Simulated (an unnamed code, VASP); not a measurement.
# SiO2: VASP beside the unnamed code

INCAR

```
  ALGO = Normal
  EDIFF = 1E-6
  ENCUT = 520
  GGA = PE
  ISIF = 2
  ISMEAR = 0
  LASPH = T
  LCHARG = T
  LELF = T
  LREAL = F
  LVHAR = T
  LWAVE = F
  NBANDS = 34
  NELM = 60
  PREC = Accurate
  SIGMA = 0.05
```

File KPOINTS:

```
k-points
0
Gamma
  6 6 4
```

File POSCAR:

```
SiO2
1.0
    4.6965043738      0.0000000000      0.0000000000
   -2.3482521869      4.0672920967      0.0000000000
    0.0000000000      0.0000000000      5.3612984877
Si O
3 6
Direct
    0.5000000000      0.0000000000      0.0000000000
    0.5000000000      0.5000000000      0.3333333333
    0.0000000000      0.5000000000      0.6666666667
    0.4159266453      0.2079633227      0.1666666667
    0.2079633227      0.4159266453      0.5000000000
    0.7920366773      0.2079633227      0.8333333333
    0.5840733547      0.7920366773      0.1666666667
    0.7920366773      0.5840733547      0.5000000000
    0.2079633227      0.7920366773      0.8333333333
```

Input for the unnamed code:

```yaml
crystal:
  lattice:
    - [4.6965043738, 0.0, 0.0]
    - [-2.3482521869, 4.0672920967, 0.0]
    - [0.0, 0.0, 5.3612984877]
  atoms:
    - { symbol: Si, position: [0.5, 0.0, 0.0] }
    - { symbol: Si, position: [0.5, 0.5, 0.3333333333] }
    - { symbol: Si, position: [0.0, 0.5, 0.6666666667] }
    - { symbol: O, position: [0.4159266453, 0.2079633227, 0.1666666667] }
    - { symbol: O, position: [0.2079633227, 0.4159266453, 0.5] }
    - { symbol: O, position: [0.7920366773, 0.2079633227, 0.8333333333] }
    - { symbol: O, position: [0.5840733547, 0.7920366773, 0.1666666667] }
    - { symbol: O, position: [0.7920366773, 0.5840733547, 0.5] }
    - { symbol: O, position: [0.2079633227, 0.7920366773, 0.8333333333] }
basis:
  ecutwfc: 420
kpoints:
  mp_grid: { grid: [6, 6, 4] }
hamiltonian:
  xc: pbe
scf:
  occupations: { method: gaussian, width: 0.05 }
output:
  forces: true
  stress: true
  eigenvalues: true
```

Change from the starting cell: strain -0.080 along x and y, -0.040 along z, atoms carried along.

Alike in both runs: task single point; functional PBE; k mesh 6 × 6 × 4; occupations gaussian, width 0.05 eV; no spin polarisation.

```csv
,VASP,unnamed code
version,VASP 6.6.1,unnamed code
potentials or method,"VASP PAW PBE potentials, release 64 (Si, O)","scalar-relativistic, plane waves, PAW"
plane-wave cutoff (eV),520,420
valence electrons in the cell,48,48
```

|  | VASP | unnamed code | unnamed code less VASP |
| --- | --- | --- | --- |
| gap on the k mesh at the Fermi level (eV) | 6.38 | 6.39 | +0.005 |
| least direct gap on the mesh (eV) | 6.53 | 6.53 | +0.002 |
| pressure (GPa) | 54.4 | 54.2 | -0.23 |
| traceless stress, the component that is largest in VASP (GPa) | -0.18 | -0.25 | -0.067 |
| rms of the force components (eV/Å) | 0.995 | 1.005 | +0.0094 |

Atom by atom the forces differ by 0.009 eV/Å (rms over components). Both programs put the cell under a high pressure, so it lies far from rest at this level.

How long it took:

- unnamed code: 2.3 s of wall time on 2 threads of an Intel Xeon at 2.6 GHz (Ice Lake), started by `dft run input.yaml --threads 2 --pin off --max-ram 5120MiB --backend cpu --events-out ev --progress --plain --runs-dir out`.

Each time is that of a single run on a shared host, so it is rough. A run may also have computed things that aren't shown. The unnamed code was a development build.
